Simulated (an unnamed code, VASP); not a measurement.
**One calculation of Cd3O2, two programs**

```
Cd O
1.0
     5.39230    0.00000    0.00000
    -2.69615    4.66987    0.00000
     0.00000    0.00000    7.86376
Cd O
6 4
Direct
  0.00000 0.00000 0.36883
  0.00000 0.00000 0.63117
  0.33333 0.66667 0.00000
  0.66667 0.33333 0.00000
  0.33333 0.66667 0.50000
  0.66667 0.33333 0.50000
  0.33333 0.66667 0.24802
  0.33333 0.66667 0.75198
  0.66667 0.33333 0.75198
  0.66667 0.33333 0.24802
```

Alike in both runs: task relaxation of cell and atoms; functional PBE; k mesh 4 × 4 × 2; occupations gaussian, width 0.2 eV; no spin polarisation.

|  | VASP | unnamed code |
| --- | --- | --- |
| version | VASP 6.6.1 | unnamed code |
| potentials or method | VASP PAW PBE potentials, release 64 (Cd_sv_GW, O) | scalar-relativistic, plane waves, PAW |
| plane-wave cutoff (eV) | 700 | 420 |
| valence electrons in the cell | 144 | 144 |

```csv
,VASP,unnamed code,unnamed code less VASP
"gap on the k mesh at the Fermi level, each at its own relaxed structure (eV)",0.07,0.10,+0.029
relaxed volume (Å³/atom),21.02,21.38,+0.369
relaxed length of the cell vector where the two differ most in proportion (Å),5.505,5.560,+0.0550
```

Time and hardware:

- unnamed code: 61 s of wall time on 1 thread of an Arm Neoverse V2, started by `dft run input.yaml --threads 1 --pin off --max-ram 2560MiB --backend cpu --events-out ev --progress --plain --runs-dir out`.

Each run was timed once on a shared host, so it is rough. The unnamed code's time covers its whole relaxation, of 6 steps. The unnamed code was a development build.
